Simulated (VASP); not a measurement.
Write the native input for VASP 6.6.1 that does the following.

* Task: single point
* Functional: PBE
* Potentials or basis: VASP PAW PBE potentials, release 64 (Pb_d, Te)
* Cutoff: 500 eV
* k mesh: 6 × 6 × 6
* Occupations: fermi-dirac, width 0.1 eV
* Spin: no spin polarisation
* Dipole correction: no
* Further INCAR settings: ALGO = Normal; EDIFF = 1e-06; NBANDS = 17

The structure of TePb lies in POSCAR:

```
TePb
1.0
    0.0000000000      3.2191972437      3.2191972437
    3.2191972437      0.0000000000      3.2191972437
    3.2191972437      3.2191972437      0.0000000000
Pb Te
1 1
Direct
    0.0000000000      0.0000000000      0.0000000000
    0.5000000000      0.5000000000      0.5000000000
```

One way to write it, as run:

INCAR

```
SYSTEM = TePb
PREC = Accurate
ENCUT = 500
EDIFF = 1E-6
ISMEAR = -1
SIGMA = 0.1
LREAL = .FALSE.
LASPH = .TRUE.
NELM = 120
ALGO = Normal
ISIF = 2
LWAVE = .FALSE.
LCHARG = .FALSE.
GGA = PE
NBANDS = 17
GGA_COMPAT = .FALSE.
```

KPOINTS

```
Automatic mesh
0
G
  6 6 6
  0 0 0
```

Potentials or basis: VASP PAW PBE potentials, release 64 (Pb_d, Te).

The run is started by

```sh
$ cat potpaw_PBE.64/Pb_d/POTCAR potpaw_PBE.64/Te/POTCAR > POTCAR
$ mpirun -np 1 vasp_std > vasp.out
```

It gave:

The pressure is 2.6 GPa. The band gap on the k mesh is 0.71 eV.

Caveat: spin-orbit coupling is left out, which moves the levels of the heavy elements.

Wall time 17 s on 1 thread of Intel(R) Xeon(R) Processor (Emerald Rapids), on a shared host, peak memory 0.2 GiB.
